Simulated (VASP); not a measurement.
A run of VASP 6.6.1 is set up as follows.

File INCAR:

```
PREC = Accurate
ENCUT = 600
EDIFF = 1E-6
ISMEAR = 0
SIGMA = 0.05
LREAL = False
LASPH = True
NELM = 120
ALGO = Normal
ISIF = 2
LWAVE = False
LCHARG = False
GGA = CA
NBANDS = 16
GGA_COMPAT = False
```

KPOINTS

```
regular mesh
0
Gamma
  12 12 6
```

POSCAR

```
BN
1.0
    2.7181838759      0.0000000000      0.0000000000
   -1.3590919380      2.3540162887      0.0000000000
    0.0000000000      0.0000000000      3.5980599965
B N
2 2
Direct
    0.6666666667      0.3333333333      1.0176718777
    0.3333333333      0.6666666667      0.5176718777
    0.6666666667      0.3333333333      0.6252912690
    0.3333333333      0.6666666667      0.1252912690
```

Potentials or basis: VASP PAW LDA potentials, release 64 (B, N).

Command:

```sh
$ cat potpaw_LDA.64/B/POTCAR potpaw_LDA.64/N/POTCAR > POTCAR
$ mpirun -np 1 vasp_std > vasp.out
```

(1) What does it give for the band gap on the k mesh?

(2) Predict the largest force.

(3) What does it give for the pressure?

## Answers

(1) 4.25 eV (least direct gap 5.48 eV).

(2) 0.606 eV/Å.

(3) 20.1 GPa.

Caveat: the stress differs along the axes, from -53 to 167 GPa.

Time and hardware: the LDA single point behind this (4 atoms in its input) took 30 s on one MPI rank of Intel Xeon 8481C. The host was shared with other jobs.
